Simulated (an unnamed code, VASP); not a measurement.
**Ni2Ge in VASP and in the unnamed code**

Contents of INCAR:

```
PREC = Accurate ; ENCUT = 520
EDIFF = 1E-6 ; ISMEAR = 0
SIGMA = 0.1 ; LREAL = False
LASPH = True ; NELM = 60
ALGO = Fast ; ISIF = 2
LWAVE = False ; LCHARG = True
GGA = PS ; LELF = True
LVHAR = True ; NBANDS = 43
```

The input KPOINTS:

```
Automatic mesh
0
Gamma
  12 12 8
```

Contents of POSCAR:

```
Ni2Ge
1.0
    3.9322432118      0.0000000000      0.0000000000
   -1.9661216059      3.4054225152      0.0000000000
    0.0000000000      0.0000000000      4.9639188348
Ni Ge
4 2
Direct
    0.6666666667      0.3333333333      0.2500000000
    0.3333333333      0.6666666667      0.7500000000
    0.0000000000      0.0000000000      0.0000000000
    0.0000000000      0.0000000000      0.5000000000
    0.6666666667      0.3333333333      0.7500000000
    0.3333333333      0.6666666667      0.2500000000
```

Input for the unnamed code:

```yaml
crystal:
  lattice:
    - [3.9322432118, 0.0, 0.0]
    - [-1.9661216059, 3.4054225152, 0.0]
    - [0.0, 0.0, 4.9639188348]
  atoms:
    - { symbol: Ni, position: [0.6666666667, 0.3333333333, 0.25] }
    - { symbol: Ni, position: [0.3333333333, 0.6666666667, 0.75] }
    - { symbol: Ni, position: [0.0, 0.0, 0.0] }
    - { symbol: Ni, position: [0.0, 0.0, 0.5] }
    - { symbol: Ge, position: [0.6666666667, 0.3333333333, 0.75] }
    - { symbol: Ge, position: [0.3333333333, 0.6666666667, 0.25] }
basis:
  ecutwfc: 420
kpoints:
  mp_grid: { grid: [12, 12, 8] }
hamiltonian:
  xc: pbesol
scf:
  occupations: { method: gaussian, width: 0.1 }
output:
  forces: true
  stress: true
  eigenvalues: true
```

Change from the starting cell: equal strain along all axes, cell held, atoms relaxed: -1.0 %.

Alike in both runs: task single point; functional PBEsol; k mesh 12 × 12 × 8; occupations gaussian, width 0.1 eV; no spin polarisation.

|  | VASP | unnamed code |
| --- | --- | --- |
| version | VASP 6.6.1 | unnamed code |
| potentials or method | VASP PAW PBE potentials, release 64 (Ni, Ge_d) | scalar-relativistic, plane waves, PAW |
| plane-wave cutoff (eV) | 520 | 420 |
| valence electrons in the cell | 68 | 100 |

The unnamed code gave:

```
gap on the k mesh at the Fermi level (eV)                     : none
pressure (GPa)                                                : 6.6
traceless stress, the component that is largest in VASP (GPa) : -0.66
```

**Question.** Estimate VASP's values.

**Answer.** gap on the k mesh at the Fermi level (eV): none; pressure (GPa): 6.7; traceless stress, the component that is largest in VASP (GPa): -0.75.

VASP's potentials were made for PBE, not for PBEsol. A gap of «none» marks a metal or a gap that the smearing closes. The functional is the same, so the differences come from potentials, cutoffs and numerics. VASP's potentials hold 68 valence electrons a cell and the unnamed code's 100, so a difference there can come from the potentials and not from the codes.

Run times:

- unnamed code: 20 s of wall time on 1 thread of an Arm Neoverse V2, started by `dft run input.yaml --threads 1 --pin off --max-ram 2560MiB --backend cpu --events-out ev --progress --plain --runs-dir out`.

Each time is that of a single run on a shared host, so it is rough. A time includes anything else that the run computed. The unnamed code was a development build. These times show the scale of the cost.
